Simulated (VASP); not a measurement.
# CoSi (P2_12_12_1) in VASP: a series of runs

Runs on CoSi. Level: PBE. Tasks: single point.

Program: VASP 6.6.1. These are calculated values, not measurements. Logs are shortened: lines on timing, memory, paths and dates and some standing lists are left out, and cuts for length are marked.

**1. The cell of the first run**

It takes space group P2_12_12_1 (No. 19, orthorhombic). Conventional cell: a = 4.298 Å, b = 4.431 Å, c = 4.431 Å, α = 90.00°, β = 90.00°, γ = 90.00°. Within 3.0 Å of Co (site symmetry 1) lie 7 Si at 2.28 to 2.43 Å and 6 Co at 2.67 to 2.72 Å. Within 3.0 Å of Si (site symmetry 1) lie 7 Co at 2.28 to 2.43 Å and 6 Si at 2.69 to 2.74 Å.

**2. Single point, PBE (strain +0.000 along x and y, -0.030 along z)**

Input file INCAR:

```
SYSTEM = CoSi
PREC     = Accurate       ! precision mode
ENCUT    = 520            ! plane-wave cutoff, eV
EDIFF    = 1E-6           ! SCF threshold, eV
ISMEAR   = 0              ! smearing method
SIGMA    = 0.15           ! smearing width, eV
LREAL    = .FALSE.        ! projectors in reciprocal space
LASPH    = .TRUE.         ! aspherical terms in the spheres
NELM     = 80             ! most SCF steps
ALGO     = Normal         ! electronic algorithm
ISIF     = 2              ! what is computed and relaxed
LWAVE    = .FALSE.        ! write WAVECAR
LCHARG   = .FALSE.        ! write CHGCAR
GGA      = PE             ! functional
NBANDS   = 36             ! bands
```

Input file KPOINTS:

```
Automatic mesh
0
G
  10 10 10
  0 0 0
```

Input file POSCAR:

```
CoSi
1.0
    4.4308490675      0.0000000000      0.0000000000
    0.0000000000      4.4308490675      0.0000000000
    0.0000000000      0.0000000000      4.2979235955
Co Si
4 4
Direct
    0.1450189122      0.1450189122      0.1450189122
    0.3549810878      0.8549810878      0.6450189122
    0.6450189122      0.3549810878      0.8549810878
    0.8549810878      0.6450189122      0.3549810878
    0.8431597104      0.8431597104      0.8431597104
    0.6568402896      0.1568402896      0.3431597104
    0.3431597104      0.6568402896      0.1568402896
    0.1568402896      0.3431597104      0.6568402896
```

Potentials or basis: VASP PAW PBE potentials, release 64 (Co, Si).

Command:

```
$ cat potpaw_PBE.64/Co/POTCAR potpaw_PBE.64/Si/POTCAR > POTCAR
$ mpirun -np 1 vasp_std > vasp.out
```

OUTCAR:

```text
SYSTEM = CoSi
   PREC = Accurate
   ENCUT = 520
   EDIFF = 1E-6
   ISMEAR = 0
   LREAL = .FALSE.
   LASPH = .TRUE.
   NELM = 80
   ISIF = 2
   GGA = PE

 ion  position               nearest neighbor table
   1  0.145  0.145  0.145-   8 2.28   5 2.29   6 2.33   7 2.33   8 2.37   6 2.42   7 2.43   2 2.67
                             2 2.67   3 2.71   3 2.71   4 2.72   4 2.72
   2  0.355  0.855  0.645-   7 2.28   6 2.29   5 2.33   8 2.33   7 2.37   5 2.42   8 2.43   1 2.67
                             1 2.67   4 2.71   4 2.71   3 2.72   3 2.72
   3  0.645  0.355  0.855-   6 2.28   7 2.29   8 2.33   5 2.33   6 2.37   8 2.42   5 2.43   4 2.67
                             4 2.67   1 2.71   1 2.71   2 2.72   2 2.72
   4  0.855  0.645  0.355-   5 2.28   8 2.29   7 2.33   6 2.33   5 2.37   7 2.42   6 2.43   3 2.67
                             3 2.67   2 2.71   2 2.71   1 2.72   1 2.72
   5  0.843  0.843  0.843-   4 2.28   1 2.29   2 2.33   3 2.33   4 2.37   2 2.42   3 2.43   6 2.69
                             6 2.69   7 2.72   7 2.72   8 2.74   8 2.74
   6  0.657  0.157  0.343-   3 2.28   2 2.29   1 2.33   4 2.33   3 2.37   1 2.42   4 2.43   5 2.69
                             5 2.69   8 2.72   8 2.72   7 2.74   7 2.74
   7  0.343  0.657  0.157-   2 2.28   3 2.29   4 2.33   1 2.33   2 2.37   4 2.42   1 2.43   8 2.69
                             8 2.69   5 2.72   5 2.72   6 2.74   6 2.74
   8  0.157  0.343  0.657-   1 2.28   4 2.29   3 2.33   2 2.33   1 2.37   3 2.42   2 2.43   7 2.69
                             7 2.69   6 2.72   6 2.72   5 2.74   5 2.74

  LATTYP: Found a simple tetragonal cell.
 ALAT       =     4.4308490675
 C/A-ratio  =     0.9700000000

  Lattice vectors:

 A1 = (   4.4308490675,   0.0000000000,   0.0000000000)
 A2 = (   0.0000000000,   4.4308490675,   0.0000000000)
 A3 = (   0.0000000000,   0.0000000000,   4.2979235955)

Analysis of symmetry for initial positions (statically):
=====================================================================
 Subroutine PRICEL returns:
 Original cell was already a primitive cell.

 Routine SETGRP: Setting up the symmetry group for a
 simple tetragonal supercell.

 Subroutine GETGRP returns: Found  4 space group operations
 (whereof  1 operations were pure point group operations)
 out of a pool of 16 trial point group operations.

The static configuration has the point symmetry C_1 .
 The point group associated with its full space group is D_2 .

Analysis of symmetry for dynamics (positions and initial velocities):
=====================================================================
 Subroutine PRICEL returns:
 Original cell was already a primitive cell.

 Routine SETGRP: Setting up the symmetry group for a
 simple tetragonal supercell.

 Subroutine GETGRP returns: Found  4 space group operations
 (whereof  1 operations were pure point group operations)
 out of a pool of 16 trial point group operations.

The dynamic configuration has the point symmetry C_1 .
 The point group associated with its full space group is D_2 .

 Subroutine INISYM returns: Found  4 space group operations
 (whereof  1 operations are pure point group operations),
 and found     1 'primitive' translations

----------------------------------------------------------------------------------------

                                     Primitive cell

  volume of cell :      84.3787

  direct lattice vectors                    reciprocal lattice vectors
     4.430849067  0.000000000  0.000000000     0.225690378  0.000000000  0.000000000
     0.000000000  4.430849067  0.000000000     0.000000000  0.225690378  0.000000000
     0.000000000  0.000000000  4.297923596     0.000000000  0.000000000  0.232670493

  length of vectors
     4.430849067  4.430849067  4.297923596     0.225690378  0.225690378  0.232670493

  position of ions in fractional coordinates (direct lattice)
     0.145018912  0.145018912  0.145018912
     0.354981088  0.854981088  0.645018912
     0.645018912  0.354981088  0.854981088
     0.854981088  0.645018912  0.354981088
     0.843159710  0.843159710  0.843159710
     0.656840290  0.156840290  0.343159710
     0.343159710  0.656840290  0.156840290
     0.156840290  0.343159710  0.656840290

  ion indices of the primitive-cell ions
   primitive index   ion index
                 1           1
                 2           2
                 3           3
                 4           4
                 5           5
                 6           6
                 7           7
                 8           8

----------------------------------------------------------------------------------------

 KPOINTS: Automatic mesh

Automatic generation of k-mesh.
 Grid dimensions read from file:
 generate k-points for:   10   10   10

 Generating k-lattice:

  Cartesian coordinates                     Fractional coordinates (reciprocal lattice)
     0.022569038  0.000000000  0.000000000     0.100000000  0.000000000  0.000000000
     0.000000000  0.022569038  0.000000000     0.000000000  0.100000000  0.000000000
     0.000000000  0.000000000  0.023267049     0.000000000  0.000000000  0.100000000

  Length of vectors
     0.022569038  0.022569038  0.023267049

  Shift w.r.t. Gamma in fractional coordinates (k-lattice)
     0.000000000  0.000000000  0.000000000

 Subroutine IBZKPT returns following result:
 ===========================================

 Found    216 irreducible k-points:

 Following reciprocal coordinates:
            Coordinates               Weight
  0.000000  0.000000  0.000000      1.000000
  0.100000  0.000000  0.000000      2.000000
  0.000000  0.100000  0.000000      2.000000
  0.200000  0.000000  0.000000      2.000000
  0.000000  0.200000  0.000000      2.000000
  0.300000  0.000000  0.000000      2.000000
[... 16 lines left out ...]
 -0.200000  0.300000  0.000000      4.000000
  0.400000  0.200000  0.000000      4.000000
 [... further k-points ...]
   k-points           NKPTS =    216   k-points in BZ     NKDIM =    216   number of bands    NBANDS=     36
   number of dos      NEDOS =    301   number of ions     NIONS =      8
   total plane-waves  NPLWV =  41472
   dimension x,y,z NGX =    36 NGY =   36 NGZ =   32
   dimension x,y,z NGXF=    72 NGYF=   72 NGZF=   64
   ions per type =               4   4
   NGX,Y,Z   is equivalent  to a cutoff of  13.51, 13.51, 12.38 a.u.
   NGXF,Y,Z  is equivalent  to a cutoff of  27.01, 27.01, 24.76 a.u.
 SYSTEM =  CoSi
   PREC   = accura    normal or accurate (medium, high low for compatibility)
   ISTART =      0    job   : 0-new  1-cont  2-samecut
   ICHARG =      2    charge: 1-file 2-atom 10-const
   ISPIN  =      1    spin polarized calculation?
   LNONCOLLINEAR =      F non collinear calculations
   LSORBIT =      F    spin-orbit coupling
   LASPH  =      T    aspherical Exc in radial PAW
   ENCUT  =  520.0 eV  38.22 Ry    6.18 a.u.   8.24  8.24  7.99*2*pi/ulx,y,z
   NELM   =     80;   NELMIN=  2; NELMDL= -5     # of ELM steps
   EDIFF  = 0.1E-05   stopping-criterion for ELM
   LREAL  =      F    real-space projection
   EDIFFG = 0.1E-04   stopping-criterion for IOM
   NSW    =      0    number of steps for IOM
   IBRION =     -1    ionic relax: 0-MD 1-quasi-New 2-CG
   NFREE  =      0    steps in history (QN), initial steepest desc. (CG)
   ISIF   =      2    stress and relaxation
   ISYM   =      2    0-nonsym 1-usesym 2-fastsym
   POTIM  = 0.5000    time-step for ionic-motion
   TEBEG  =    0.0;   TEEND  =   0.0 temperature during run
   PSTRESS=    0.0 pullay stress
   NELECT =      52.0000    total number of electrons
   NUPDOWN=      -1.0000    fix difference up-down
   EMIN   =  10.00;   EMAX   =-10.00  energy-range for DOS
   EFERMI =   0.00;   METHOD = LEGACY
   ISMEAR =     0;   SIGMA  =   0.15  broadening in eV -4-tet -1-fermi 0-gaus
   EFERMI_NEDOS =   21; number of points for ismear=-14 and -15
   IALGO  =     38    algorithm
   IMIX   =      4    mixing-type and parameters
     AMIX     =   0.40;   BMIX     =  1.00
     AMIX_MAG =   1.60;   BMIX_MAG =  1.00
  volume/ion in A,a.u.               =      10.55        71.18
  Fermi-wavevector in a.u.,A,eV,Ry     =   1.393152  2.632675 26.407162  1.940872
  Thomas-Fermi vector in A             =   2.516825
   LORBIT       =      0    0 simple, 1 ext, 2 COOP (PROOUT), +10 PAW based schemes
   GGA     = PE    functional components
   LHFCALC =     F    Hartree Fock is set to
   AEXX    =    0.0000 exact exchange contribution
   IVDW    =     0    specifies the selected vdW correction
   LEPSILON=     F    determine dielectric tensor
   LRPA    =     F    only Hartree local field effects (RPA)
 non-spin polarized calculation
 Gauss-broadening in eV      SIGMA  =   0.15
  energy-cutoff  :      520.00
  volume of cell :       84.38
 maximum number of plane-waves:      2292
 NGX is ok and might be reduce to    36

 number of electron      52.0000006 magnetization

 Free energy of the ion-electron system (eV)
  ---------------------------------------------------
  ext. energy  EPLUGINS =         0.00000000
  ---------------------------------------------------
  free energy    TOTEN  =       -54.65686727 eV

  energy without entropy =      -54.64015141  energy(sigma->0) =      -54.64850934

 E-fermi :  12.6215     XC(G=0): -13.0211

 val. band max:       12.5873494595   @ k =   0.0000   0.0000   0.0000
 cond. band min:      12.6230581187   @ k =   0.4000   0.4000   0.5000
 fundamental gap:      0.0357086592
 Fermi energy:        12.6215313117

 k-point     1 :       0.0000    0.0000    0.0000
  band No.  band energies     occupation
      1      -1.3465      2.00000
      2       4.1131      2.00000
      3       4.2738      2.00000
      4       4.3682      2.00000
      5       6.8956      2.00000
      6       6.9505      2.00000
[... 28 lines left out ...]
     35      16.3408      0.00000
     36      17.5719      0.00000
[... 866 lines left out ...]
      6       6.9090      2.00000
[... 28 lines left out ...]
     35      16.8988      0.00000
     36      18.7911      0.00000

 [... further k-points ...]

------------------------ aborting loop because EDIFF is reached ----------------------------------------

  FORCE on cell =-STRESS in cart. coord.  units (eV):
  Direction    XX          YY          ZZ          XY          YZ          ZX
  --------------------------------------------------------------------------------------
  -------------------------------------------------------------------------------------
  Total        2.4721315      2.5415699      6.8102454      0.0000000      0.0000000      0.0000000
  in kB       46.9406978     48.2591915    129.3125698      0.0000000      0.0000000      0.0000000
  external PRESSURE =      74.8374863 kB  Pullay stress =       0.0000000 kB

 VOLUME and BASIS-vectors are now :
 -----------------------------------------------------------------------------
  energy-cutoff  :      520.00
  volume of cell :       84.38
      direct lattice vectors                 reciprocal lattice vectors
     4.430849067  0.000000000  0.000000000     0.225690378  0.000000000  0.000000000
     0.000000000  4.430849067  0.000000000     0.000000000  0.225690378  0.000000000
     0.000000000  0.000000000  4.297923596     0.000000000  0.000000000  0.232670493

 POSITION                                       TOTAL-FORCE (eV/Angst)
 -----------------------------------------------------------------------------------
      0.64256      0.64256      0.62328         0.002324      0.018303      0.089636
      1.57287      3.78829      2.77224        -0.002324     -0.018303      0.089636
      2.85798      1.57287      3.67464         0.002324     -0.018303     -0.089636
      3.78829      2.85798      1.52568        -0.002324      0.018303     -0.089636
      3.73591      3.73591      3.62384        -0.010484      0.035034      0.071284
      2.91036      0.69494      1.47487         0.010484     -0.035034      0.071284
      1.52049      2.91036      0.67409        -0.010484     -0.035034     -0.071284
      0.69494      1.52049      2.82305         0.010484      0.035034     -0.071284
 -----------------------------------------------------------------------------------
    total drift:                               -0.000000      0.000000      0.000000

  FREE ENERGIE OF THE ION-ELECTRON SYSTEM (eV)
  ---------------------------------------------------
  free  energy   TOTEN  =       -54.6568672662 eV

  energy  without entropy=      -54.6401514109  energy(sigma->0) =      -54.64850934
```

Run time: 4.3 min. Hardware: 1 thread of Intel Xeon 6975P-C (Granite Rapids), shared host; peak memory 0.56 GiB.

Results:

- Free energy: -54.6569 eV
- Pressure: 7.5 GPa
- Largest force: 0.092 eV/Å
- Band gap on the k mesh: zero (bands 26 and 27 overlap by 0.23 eV)

Forces in eV/Å, atoms in the order of the input:
```
Co   0.002  0.018  0.090
Co  -0.002 -0.018  0.090
Co   0.002 -0.018 -0.090
Co  -0.002  0.018 -0.090
Si  -0.010  0.035  0.071
Si   0.010 -0.035  0.071
Si  -0.010 -0.035 -0.071
Si   0.010  0.035 -0.071
```

Stress tensor (GPa, compression positive):
```
 4.69  0.00  0.00
 0.00  4.83  0.00
 0.00  0.00 12.93
```

Levels at points of the mesh, in eV from the Fermi level:
```csv
k point,band 24,band 25,band 26,band 27,band 28,band 29
"(0.00, 0.00, 0.00)",-0.83,-0.07,-0.04,-0.03,2.57,2.59
"(0.50, 0.00, 0.00)",-0.69,-0.54,-0.54,0.94,0.94,1.66
"(0.00, 0.50, 0.00)",-0.69,-0.53,-0.53,1.08,1.08,1.51
"(0.50, 0.50, 0.00)",-1.02,-0.06,-0.06,0.66,0.66,2.17
"(0.00, 0.00, 0.50)",-0.77,-0.55,-0.55,0.98,0.98,1.49
"(0.50, 0.00, 0.50)",-1.11,-0.08,-0.08,0.54,0.54,2.05
"(0.00, 0.50, 0.50)",-1.12,-0.09,-0.09,0.55,0.55,2.03
"(0.50, 0.50, 0.50)",-1.31,-0.27,-0.27,-0.27,-0.27,5.48
```

Caveat: the cell differs from its parent crystal (strain +0.000 along x and y, -0.030 along z); the stress differs along the axes, from 5 to 13 GPa. Spin polarisation is off, so any magnetic state and its effect on volume and gap are missing.

**3. Single point, PBE (strain -0.015 along x and y, +0.000 along z)**

Input file INCAR:

```
PREC = Accurate ; ENCUT = 520
EDIFF = 1E-7 ; ISMEAR = 0
SIGMA = 0.15 ; LREAL = F
LASPH = T ; NELM = 100
ALGO = Normal ; ISIF = 2
LWAVE = F ; LCHARG = T
GGA = PE ; LELF = T
LVHAR = T ; NBANDS = 36
```

Input file KPOINTS:

```
regular mesh
0
Gamma
  10 10 10
```

Edit POSCAR of step 2 so:

```diff
@@ -2,5 +2,5 @@
 1.0
-    4.4308490675      0.0000000000      0.0000000000
-    0.0000000000      4.4308490675      0.0000000000
-    0.0000000000      0.0000000000      4.2979235955
+    4.3643863315      0.0000000000      0.0000000000
+    0.0000000000      4.3643863315      0.0000000000
+    0.0000000000      0.0000000000      4.4308490675
 Co Si
```

Potentials or basis: VASP PAW PBE potentials, release 64 (Co, Si).

Command:

```
$ cat potpaw_PBE.64/Co/POTCAR potpaw_PBE.64/Si/POTCAR > POTCAR
$ mpirun -np 1 vasp_std > vasp.out
```

Run time: 4 min. Hardware: 1 thread of Intel Xeon 6975P-C (Granite Rapids), shared host; peak memory 0.56 GiB.

It converged, with:

| Property | Result |
| --- | --- |
| Free energy | -54.6905 eV |
| Pressure | 7.2 GPa |
| Largest force | 0.074 eV/Å |
| Band gap on the k mesh | zero (bands 26 and 27 overlap by 0.22 eV) |

Forces on the atoms (eV/Å):
```
Co   0.054  0.047  0.016
Co  -0.054 -0.047  0.016
Co   0.054 -0.047 -0.016
Co  -0.054  0.047 -0.016
Si   0.046  0.028  0.003
Si  -0.046 -0.028  0.003
Si   0.046 -0.028 -0.003
Si  -0.046  0.028 -0.003
```

Stress tensor (GPa, compression positive):
```
8.48 0.00 0.00
0.00 8.51 0.00
0.00 0.00 4.69
```

Levels at points of the mesh, in eV from the Fermi level:
| k point | band 24 | band 25 | band 26 | band 27 | band 28 | band 29 |
| --- | --- | --- | --- | --- | --- | --- |
| (0.00, 0.00, 0.00) | -0.84 | -0.05 | -0.05 | -0.03 | 2.58 | 2.59 |
| (0.50, 0.00, 0.00) | -0.73 | -0.54 | -0.54 | 1.03 | 1.03 | 1.49 |
| (0.00, 0.50, 0.00) | -0.73 | -0.54 | -0.54 | 0.96 | 0.96 | 1.57 |
| (0.50, 0.50, 0.00) | -1.12 | -0.08 | -0.08 | 0.54 | 0.54 | 2.04 |
| (0.00, 0.00, 0.50) | -0.69 | -0.53 | -0.53 | 1.01 | 1.01 | 1.58 |
| (0.50, 0.00, 0.50) | -1.07 | -0.08 | -0.08 | 0.60 | 0.60 | 2.09 |
| (0.00, 0.50, 0.50) | -1.06 | -0.07 | -0.07 | 0.59 | 0.59 | 2.11 |
| (0.50, 0.50, 0.50) | -1.31 | -0.27 | -0.27 | -0.27 | -0.27 | 5.54 |

Caveat: the cell differs from its parent crystal (strain -0.015 along x and y, +0.000 along z); the cell stands under pressure. Spin polarisation is off, so any magnetic state and its effect on volume and gap are missing.

The gap in the log of VASP goes by the Fermi energy; the results here count the filled bands.